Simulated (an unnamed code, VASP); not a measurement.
# AlO2 in VASP and in the unnamed code

Contents of INCAR:

```
SYSTEM = AlO2
PREC = Accurate
ENCUT = 520
EDIFF = 1E-6
ISMEAR = 0
SIGMA = 0.2
LREAL = .FALSE.
LASPH = .TRUE.
NELM = 150
ALGO = Normal
ISIF = 2
LWAVE = .FALSE.
LCHARG = .FALSE.
ISPIN = 2
MAGMOM = 0 0 0.67 0.67 0.41 0.41
LORBIT = 11
GGA = PE
NBANDS = 28
```

Contents of KPOINTS:

```
Automatic mesh
0
G
  8 8 8
  0 0 0
```

Contents of POSCAR:

```
AlO2
1.0
   -2.4434465994      0.0000000000     -2.4434465994
   -2.4434465994     -2.4434465994      0.0000000000
   -4.8868931988      2.4434465994      2.4434465994
Al O
2 4
Direct
    0.2500000000      0.2500000000      0.2500000000
    0.7500000000      0.7500000000      0.7500000000
    1.0000000000      1.0000000000      0.0000000000
    0.5000000000      0.5000000000      0.5000000000
    0.8750000000      0.8750000000      0.3750000000
    0.3750000000      0.3750000000      0.8750000000
```

Input for the unnamed code:

```yaml
crystal:
  lattice:
    - [-2.4434465994, 0.0, -2.4434465994]
    - [-2.4434465994, -2.4434465994, 0.0]
    - [-4.8868931988, 2.4434465994, 2.4434465994]
  atoms:
    - { symbol: Al, position: [0.25, 0.25, 0.25] }
    - { symbol: Al, position: [0.75, 0.75, 0.75] }
    - { symbol: O, position: [1.0, 1.0, 0.0], spin: 0.67 }
    - { symbol: O, position: [0.5, 0.5, 0.5], spin: 0.67 }
    - { symbol: O, position: [0.875, 0.875, 0.375], spin: 0.41 }
    - { symbol: O, position: [0.375, 0.375, 0.875], spin: 0.41 }
basis:
  ecutwfc: 420
kpoints:
  mp_grid: { grid: [8, 8, 8] }
hamiltonian:
  xc: pbe
scf:
  occupations: { method: gaussian, width: 0.2 }
  lower_state_search: "off"
output:
  forces: true
  stress: true
  eigenvalues: true
  populations: true
magnetization:
  spin_polarized: true
```

Alike in both runs: task single point; functional PBE; k mesh 8 × 8 × 8; occupations gaussian, width 0.2 eV; collinear spin.

|  | VASP | unnamed code |
| --- | --- | --- |
| version | VASP 6.6.1 | unnamed code |
| potentials or method | VASP PAW PBE potentials, release 64 (Al, O) | scalar-relativistic, plane waves, PAW |
| plane-wave cutoff (eV) | 520 | 420 |
| valence electrons in the cell | 30 | 30 |

```csv
,VASP,unnamed code,unnamed code less VASP
gap on the k mesh at the Fermi level (eV),none,none,-
pressure (GPa),-0.1,0.1,+0.20
net moment per atom (μB),0.33,0.33,0.000
size of the moment on the site where the two differ most (μB),0.55,0.60,+0.049
```

Site moments also hang on the region over which each program counts them. A gap of «none» marks a metal or a gap that the smearing closes. The functional is the same, so the differences come from potentials, cutoffs and numerics.

Time and hardware:

- unnamed code: 16 s of wall time on 1 thread of an Intel Xeon Platinum 8375C (Ice Lake), started by `dft run input.yaml --threads 1 --pin off --max-ram 2560MiB --backend cpu --events-out ev --progress --plain --runs-dir out`.

Each run was timed once on a host shared with other jobs, which can slow it. A time includes anything else that the run computed. The unnamed code was a development build. These times show the scale of the cost.
